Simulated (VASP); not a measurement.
# AlAs: single point with LDA

Crystal: AlAs.

```xyz
4
Lattice="0.0000 -2.8496 -2.8496 -2.8496 0.0000 -2.8496 2.8496 2.8496 -5.6992" Properties=species:S:1:pos:R:3 pbc="T T T"
Al    0.0000    0.0000    0.0000
Al    0.0000    0.0000   -5.6992
As    1.4248    1.4248   -7.1240
As   -1.4248   -1.4248   -7.1240
```

```json
{"Program": "VASP 6.6.1", "Task": "single point", "Functional": "LDA", "Potentials or basis": "VASP PAW LDA potentials, release 64 (Al, As)", "Cutoff": "500 eV", "k mesh": "9 × 9 × 8", "Occupations": "gaussian, width 0.05 eV", "Spin": "no spin polarisation"}
```

```json
{
  "Pressure": "-2.3 GPa",
  "Band gap on the k mesh": "1.44 eV"
}
```

Levels at points of the mesh, in eV from the valence-band top:
```tsv
k point	band 4	band 5	band 6	band 7	band 8	band 9	band 10	band 11	band 12	band 13
(0.00, 0.00, 0.00)	-0.81	-0.81	0.00	0.00	0.00	1.72	1.95	4.21	4.21	4.21
(0.00, 0.00, 0.50)	-3.38	-0.47	-0.47	-0.47	-0.47	2.41	2.41	4.83	4.83	4.83
```

Wall time 7.2 min on 1 thread of Oxide Virtual Turin-like Processor, with other jobs on the host, peak memory 0.46 GiB.

A k mesh can miss the band edges.
